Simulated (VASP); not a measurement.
I, 1 atom in the cell. The structure is cubic, space group Im-3m (No. 229). Conventional cell: a = 4.155 Å, b = 4.155 Å, c = 4.155 Å, α = 90.00°, β = 90.00°, γ = 90.00°. Within 4.7 Å of I (site symmetry m-3m) lie 14 I at 3.60 to 4.15 Å. 

* Program: VASP 6.6.1
* Task: single point
* Functional: PBE
* Potentials or basis: VASP PAW PBE potentials, release 64 (I)
* Cutoff: 520 eV
* k mesh: 14 × 14 × 14
* Occupations: fermi-dirac, width 0.03 eV
* Spin: non-collinear spin, zero start, spin-orbit coupling
* Starting moments: [[0.0, 0.0, 0.0]] μB
* Dipole correction: no
* Further INCAR settings: ALGO = Normal; EDIFF = 1e-06; NBANDS = 18

Potentials or basis: VASP PAW PBE potentials, release 64 (I).

Launch:

```console
$ cat potpaw_PBE.64/I/POTCAR > POTCAR
$ mpirun -np 1 vasp_ncl > vasp.out
```

Hardware: 1 thread of Intel Xeon 8259CL (shared host).

**Question.** How long does it take, and how much memory?

**Answer.** It took 3.7 min on 1 thread of Intel Xeon 8259CL, on a shared host, peak memory 0.3 GiB. Counts: scf iterations 11, k points 104.
